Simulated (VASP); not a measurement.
Set up this calculation in VASP 6.6.1, as the native input.

| Item | Value |
| --- | --- |
| Task | single point |
| Functional | PBE |
| Potentials or basis | VASP PAW PBE potentials, release 64 (Na_pv, W_sv) |
| Cutoff | 520 eV |
| k mesh | 8 × 8 × 8 |
| Occupations | gaussian, width 0.1 eV |
| Spin | no spin polarisation |
| Dipole correction | no |
| Further INCAR settings | ALGO = Fast; EDIFF = 1e-06; NBANDS = 42 |

The structure of Na7W lies in POSCAR:

```
Na7W
1.0
    0.0000000000      4.8570746443      4.8570746443
    4.8570746443      0.0000000000      4.8570746443
    4.8570746443      4.8570746443      0.0000000000
Na W
7 1
Direct
    0.5000000000      0.5000000000      0.5000000000
    0.5000000000      0.0000000000      0.0000000000
    0.5000000000      0.0000000000      0.5000000000
    0.0000000000      0.5000000000      0.5000000000
    0.0000000000      0.5000000000      0.0000000000
    0.5000000000      0.5000000000      0.0000000000
    0.0000000000      0.0000000000      0.5000000000
    0.0000000000      0.0000000000      0.0000000000
```

The cell was generated, and may not be a known phase.

These files were run (other wordings do the same):

INCAR

```
SYSTEM = Na7W
PREC     = Accurate       ! precision mode
ENCUT    = 520            ! plane-wave cutoff, eV
EDIFF    = 1E-6           ! SCF threshold, eV
ISMEAR   = 0              ! smearing method
SIGMA    = 0.1            ! smearing width, eV
LREAL    = .False.        ! projectors in reciprocal space
LASPH    = .True.         ! aspherical terms in the spheres
NELM     = 100            ! most SCF steps
ALGO     = Fast           ! electronic algorithm
ISIF     = 2              ! what is computed and relaxed
LWAVE    = .False.        ! write WAVECAR
LCHARG   = .False.        ! write CHGCAR
GGA      = PE             ! functional
NBANDS   = 42             ! bands
```

KPOINTS

```
regular mesh
0
Gamma
  8 8 8
  0 0 0
```

Potentials or basis: VASP PAW PBE potentials, release 64 (Na_pv, W_sv).

Launch:

```console
$ cat potpaw_PBE.64/Na_pv/POTCAR potpaw_PBE.64/W_sv/POTCAR > POTCAR
$ mpirun -np 1 vasp_std > vasp.out
```

Results of the run:

The pressure is 0.0 GPa and the band gap on the k mesh is zero (an odd number of electrons rules out a gap without spin polarisation).

Caveat: spin-orbit coupling is left out, which moves the levels of the heavy elements.

It took 5.1 min on 1 thread of Intel Xeon 8481C, with other jobs on the host, peak memory 0.53 GiB.
